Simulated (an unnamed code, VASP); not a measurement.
One calculation of Ge, two programs

```
CELL_PARAMETERS angstrom
0.00000 2.81478 2.81478
2.81478 0.00000 2.81478
2.81478 2.81478 0.00000
ATOMIC_POSITIONS crystal
Ge 0.50000 0.50000 0.50000
Ge 0.75000 0.75000 0.75000
```

Alike in both runs: task single point; functional LDA; k mesh 8 × 8 × 8; occupations fermi-dirac, width 0.05 eV; no spin polarisation.

```csv
,VASP,unnamed code
version,VASP 6.6.1,unnamed code
potentials or method,"VASP PAW LDA potentials, release 64 (Ge_d), cutoff 520 eV","plane waves (420 eV) with PAW, scalar-relativistic"
valence electrons in the cell,28,28
```

```csv
,VASP,unnamed code,unnamed code less VASP
pressure (GPa),-0.1,-0.3,-0.22
```

LDA's correlation is that of Perdew and Zunger in VASP and of Perdew and Wang (1992) in the unnamed code.

Cost of the runs:

|  | VASP | unnamed code |
| --- | --- | --- |
| wall time | not given | 0.86 s |
| run on | 1 core | 2 threads |
| processor | Intel Xeon 8259CL | Arm Neoverse V1 |
| launch command | `mpirun -np 1 vasp_std > vasp.out` | `dft run input.yaml --threads 2 --pin off --max-ram 5120MiB --backend cpu --events-out ev --progress --plain --runs-dir out` |

Each time is that of a single run on a shared host, so it is rough. A time includes anything else that the run computed. The unnamed code was a development build. These times show the scale of the cost.
